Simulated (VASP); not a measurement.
# Sr3Ta (P6_3/mmc) in VASP: single point with PBE

Aim: the single point of Sr3Ta with PBE.

Everything below comes from runs of VASP 6.6.1. Logs are shortened: lines on timing, memory, paths and dates and some standing lists are left out, and cuts for length are marked.

### 1 The cell of the first run

It takes space group P6_3/mmc (No. 194, hexagonal). Conventional cell: a = 6.938 Å, b = 6.938 Å, c = 5.569 Å, α = 90.00°, β = 90.00°, γ = 120.00°. Within 4.5 Å of Sr (site symmetry mm2) lie 4 Ta at 3.43 to 3.47 Å and 8 Sr at 3.43 to 3.48 Å. Ta (site symmetry -6m2) has 12 Sr at 3.43 to 3.47 Å within 4.5 Å.

### 2 Single point, PBE

Contents of INCAR:

```
SYSTEM = Sr3Ta
PREC = Accurate ; ENCUT = 500
EDIFF = 1E-6 ; ISMEAR = 0
SIGMA = 0.1 ; LREAL = .False.
LASPH = .True. ; NELM = 120
ALGO = Normal ; ISIF = 2
LWAVE = .False. ; LCHARG = .False.
GGA = PE ; NBANDS = 51
GGA_COMPAT = .False.
```

Contents of KPOINTS:

```
regular mesh
0
Gamma
  3 3 4
  0 0 0
```

Contents of POSCAR:

```
Sr3Ta
1.0
    6.9381166473      0.0000000000      0.0000000000
   -3.4690583236      6.0085852710      0.0000000000
    0.0000000000      0.0000000000      5.5689091075
Sr Ta
6 2
Direct
    0.8330000000      0.6660000000      0.2500000000
    0.1670000000      0.8330000000      0.7500000000
    0.3340000000      0.1670000000      0.2500000000
    0.1670000000      0.3340000000      0.7500000000
    0.8330000000      0.1670000000      0.2500000000
    0.6660000000      0.8330000000      0.7500000000
    0.3333333333      0.6666666667      0.2500000000
    0.6666666667      0.3333333333      0.7500000000
```

Potentials or basis: VASP PAW PBE potentials, release 64 (Sr_sv, Ta_pv).

Run with:

```console
cat potpaw_PBE.64/Sr_sv/POTCAR potpaw_PBE.64/Ta_pv/POTCAR > POTCAR
mpirun -np 1 vasp_std > vasp.out
```

OUTCAR:

```text
SYSTEM = Sr3Ta
   PREC = Accurate
   ENCUT = 500
   EDIFF = 1E-6
   ISMEAR = 0
   LREAL = .False.
   LASPH = .True.
   NELM = 120
   ISIF = 2
   GGA = PE

 ion  position               nearest neighbor table
   1  0.833  0.666  0.250-   8 3.43   8 3.43   6 3.43   6 3.43   2 3.43   2 3.43   5 3.46   3 3.46
                             7 3.47   7 3.47   5 3.48   3 3.48   4 4.88   4 4.88   4 4.88   4 4.88
   2  0.167  0.833  0.750-   7 3.43   7 3.43   3 3.43   3 3.43   1 3.43   1 3.43   4 3.46   6 3.46
                             8 3.47   8 3.47   4 3.48   6 3.48   5 4.88   5 4.88   5 4.88   5 4.88
   3  0.334  0.167  0.250-   8 3.43   8 3.43   4 3.43   4 3.43   2 3.43   2 3.43   5 3.46   1 3.46
                             7 3.47   7 3.47   5 3.48   1 3.48   6 4.88   6 4.88   6 4.88   6 4.88
   4  0.167  0.334  0.750-   7 3.43   7 3.43   3 3.43   3 3.43   5 3.43   5 3.43   2 3.46   6 3.46
                             8 3.47   8 3.47   2 3.48   6 3.48   1 4.88   1 4.88   1 4.88   1 4.88
   5  0.833  0.167  0.250-   8 3.43   8 3.43   6 3.43   6 3.43   4 3.43   4 3.43   1 3.46   3 3.46
                             7 3.47   7 3.47   1 3.48   3 3.48   2 4.88   2 4.88   2 4.88   2 4.88
   6  0.666  0.833  0.750-   7 3.43   7 3.43   1 3.43   1 3.43   5 3.43   5 3.43   2 3.46   4 3.46
                             8 3.47   8 3.47   2 3.48   4 3.48   3 4.88   3 4.88   3 4.88   3 4.88
   7  0.333  0.667  0.250-   2 3.43   2 3.43   4 3.43   4 3.43   6 3.43   6 3.43   3 3.47   1 3.47
                             5 3.47   5 3.47   3 3.47   1 3.47
   8  0.667  0.333  0.750-   5 3.43   5 3.43   1 3.43   1 3.43   3 3.43   3 3.43   6 3.47   4 3.47
                             2 3.47   2 3.47   6 3.47   4 3.47

  LATTYP: Found a hexagonal cell.
 ALAT       =     6.9381166473
 C/A-ratio  =     0.8026542923

  Lattice vectors:

 A1 = (   6.9381166473,   0.0000000000,   0.0000000000)
 A2 = (  -3.4690583236,   6.0085852710,   0.0000000000)
 A3 = (   0.0000000000,   0.0000000000,   5.5689091075)

Analysis of symmetry for initial positions (statically):
=====================================================================
 Subroutine PRICEL returns:
 Original cell was already a primitive cell.

 Routine SETGRP: Setting up the symmetry group for a
 hexagonal supercell.

 Subroutine GETGRP returns: Found 24 space group operations
 (whereof 12 operations were pure point group operations)
 out of a pool of 24 trial point group operations.

The static configuration has the point symmetry D_3d.
 The point group associated with its full space group is D_6h.

Analysis of symmetry for dynamics (positions and initial velocities):
=====================================================================
 Subroutine PRICEL returns:
 Original cell was already a primitive cell.

 Routine SETGRP: Setting up the symmetry group for a
[... 115 lines left out ...]
   NUPDOWN=      -1.0000    fix difference up-down
   EMIN   =  10.00;   EMAX   =-10.00  energy-range for DOS
   EFERMI =   0.00;   METHOD = LEGACY
   ISMEAR =     0;   SIGMA  =   0.10  broadening in eV -4-tet -1-fermi 0-gaus
   EFERMI_NEDOS =   21; number of points for ismear=-14 and -15
   IALGO  =     38    algorithm
   IMIX   =      4    mixing-type and parameters
     AMIX     =   0.40;   BMIX     =  1.00
     AMIX_MAG =   1.60;   BMIX_MAG =  1.00
  volume/ion in A,a.u.               =      29.02       195.84
  Fermi-wavevector in a.u.,A,eV,Ry     =   1.157226  2.186840 18.220537  1.339172
  Thomas-Fermi vector in A             =   2.293839
   LORBIT       =      0    0 simple, 1 ext, 2 COOP (PROOUT), +10 PAW based schemes
   GGA     = PE    functional components
   LHFCALC =     F    Hartree Fock is set to
   AEXX    =    0.0000 exact exchange contribution
   IVDW    =     0    specifies the selected vdW correction
   LEPSILON=     F    determine dielectric tensor
   LRPA    =     F    only Hartree local field effects (RPA)
 non-spin polarized calculation
 Gauss-broadening in eV      SIGMA  =   0.10
  energy-cutoff  :      500.00
  volume of cell :      232.16
 maximum number of plane-waves:      5912
 NGX is ok and might be reduce to    50

 number of electron      81.9999999 magnetization

 Free energy of the ion-electron system (eV)
  ---------------------------------------------------
  ext. energy  EPLUGINS =         0.00000000
  ---------------------------------------------------
  free energy    TOTEN  =       -23.99985068 eV

  energy without entropy =      -23.93599769  energy(sigma->0) =      -23.96792418

 E-fermi :   3.6365     XC(G=0):  -9.7530

 val. band max:        3.6207469884   @ k =   0.3333   0.0000   0.5000
 cond. band min:       3.6390042218   @ k =   0.3333   0.3333   0.2500
 fundamental gap:      0.0182572335
 Fermi energy:         3.6364996822

 k-point     1 :       0.0000    0.0000    0.0000
  band No.  band energies     occupation
      1     -31.5640      2.00000
      2     -31.4257      2.00000
      3     -31.4257      2.00000
      4     -31.4107      2.00000
      5     -31.3523      2.00000
      6     -31.3523      2.00000
[... 475 lines left out ...]
     50       4.9358      0.00000
     51       5.5498      0.00000

------------------------ aborting loop because EDIFF is reached ----------------------------------------

  FORCE on cell =-STRESS in cart. coord.  units (eV):
  Direction    XX          YY          ZZ          XY          YZ          ZX
  --------------------------------------------------------------------------------------
  -------------------------------------------------------------------------------------
  Total       12.2337945     12.2337945     11.9503883      0.0000000     -0.0000000      0.0000000
  in kB       84.4282541     84.4282541     82.4724019      0.0000000     -0.0000000      0.0000000
  external PRESSURE =      83.7763033 kB  Pullay stress =       0.0000000 kB

 VOLUME and BASIS-vectors are now :
 -----------------------------------------------------------------------------
  energy-cutoff  :      500.00
  volume of cell :      232.16
      direct lattice vectors                 reciprocal lattice vectors
     6.938116647  0.000000000  0.000000000     0.144131333  0.083214264  0.000000000
    -3.469058324  6.008585271  0.000000000     0.000000000  0.166428528  0.000000000
     0.000000000  0.000000000  5.568909107     0.000000000  0.000000000  0.179568382

 POSITION                                       TOTAL-FORCE (eV/Angst)
 -----------------------------------------------------------------------------------
      3.46906      4.00172      1.39223        -0.000000     -0.804725      0.000000
     -1.73106      5.00515      4.17668         0.696912     -0.402362      0.000000
      1.73800      1.00343      1.39223         0.696912      0.402362      0.000000
      0.00000      2.00687      4.17668         0.000000      0.804725      0.000000
      5.20012      1.00343      1.39223        -0.696912      0.402362      0.000000
      1.73106      5.00515      4.17668        -0.696912     -0.402362     -0.000000
     -0.00000      4.00572      1.39223         0.000000      0.000000      0.000000
      3.46906      2.00286      4.17668         0.000000      0.000000      0.000000
 -----------------------------------------------------------------------------------
    total drift:                               -0.000000      0.000000     -0.000000

  FREE ENERGIE OF THE ION-ELECTRON SYSTEM (eV)
  ---------------------------------------------------
  free  energy   TOTEN  =       -23.9998506809 eV

  energy  without entropy=      -23.9359976870  energy(sigma->0) =      -23.96792418
```

Run time: 3 min. Hardware: 1 thread of Intel Xeon 8481C, shared host; peak memory 0.37 GiB.

What came out:

```
Free energy            : -23.9999 eV
Pressure               : 8.4 GPa
Largest force          : 0.805 eV/Å
Band gap on the k mesh : zero (bands 41 and 42 overlap by 0.34 eV)
```

Forces in eV/Å, atoms in the order of the input:
```
Sr   0.000 -0.805  0.000
Sr   0.697 -0.402  0.000
Sr   0.697  0.402  0.000
Sr   0.000  0.805  0.000
Sr  -0.697  0.402  0.000
Sr  -0.697 -0.402  0.000
Ta   0.000  0.000  0.000
Ta   0.000  0.000  0.000
```

Levels at points of the mesh, in eV from the Fermi level:
```
           k point  band 39  band 40  band 41  band 42  band 43  band 44
(0.00, 0.00, 0.00)    -0.89    -0.89    -0.64     0.47     0.66     0.66
(0.00, 0.00, 0.50)    -0.02    -0.02    -0.02    -0.02    -0.02    -0.02
```

Caveat: the cell stands under pressure; spin-orbit coupling is left out, which moves the levels of the heavy elements.
